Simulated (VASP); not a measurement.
Wanted: the native input for a VASP 6.6.1 run.

| Property | Result |
| --- | --- |
| Task | relaxation of cell and atoms |
| Functional | PBE |
| Potentials or basis | VASP PAW PBE potentials, release 64 (Zn, S) |
| Cutoff | 600 eV |
| k mesh | 12 × 12 × 6 |
| Occupations | gaussian, width 0.02 eV |
| Spin | no spin polarisation |
| Dipole correction | no |
| Further INCAR settings | ALGO = Normal; EDIFF = 1e-06; IBRION = 2; EDIFFG = -0.005; NSW = 100; ISIF = 3 |

The structure of ZnS lies in POSCAR:

```
ZnS
1.0
    3.8212050000      0.0000000000      0.0000000000
   -1.9106030000      3.3092610000      0.0000000000
    0.0000000000      0.0000000000      6.2400020000
Zn S
2 2
Direct
    0.0000000000      0.0000000000      0.0000000000
    0.3333333300      0.6666666700      0.5000000000
    0.0000000000      0.0000000000      0.3750000000
    0.3333333300      0.6666666700      0.8750000000
```

One way to write it, as run:

INCAR

```
SYSTEM = ZnS
PREC = Accurate ; ENCUT = 600
EDIFF = 1E-6 ; ISMEAR = 0
SIGMA = 0.02 ; LREAL = .FALSE.
LASPH = .TRUE. ; NELM = 60
ALGO = Normal ; ISIF = 3
LWAVE = .FALSE. ; LCHARG = .FALSE.
GGA = PE ; IBRION = 2
NSW = 100 ; EDIFFG = -0.005
```

KPOINTS

```
regular mesh
0
G
  12 12 6
  0 0 0
```

Potentials or basis: VASP PAW PBE potentials, release 64 (Zn, S).

Run with:

```console
$ cat potpaw_PBE.64/Zn/POTCAR potpaw_PBE.64/S/POTCAR > POTCAR
$ mpirun -np 1 vasp_std > vasp.out
```

Results of the run:

* Relaxed volume: 20.23 Å³/atom
* Relaxed cell: a = 3.848 Å, b = 3.848 Å, c = 6.309 Å, α = 90.00°, β = 90.00°, γ = 120.00°
* Space group after relaxing (to 0.1 Å): P6_3mc (No. 186)
* Energy gained by relaxing: 2.9 meV/atom
* Ionic steps: 10
* Pressure after relaxing: 0.0 GPa
* Band gap on the k mesh: 2.07 eV

Run time: 7.4 min on 1 thread of Intel(R) Xeon(R) Platinum 8259CL CPU @ 2.50GHz (Skylake/Cascade Lake) (shared host), peak memory 0.32 GiB.
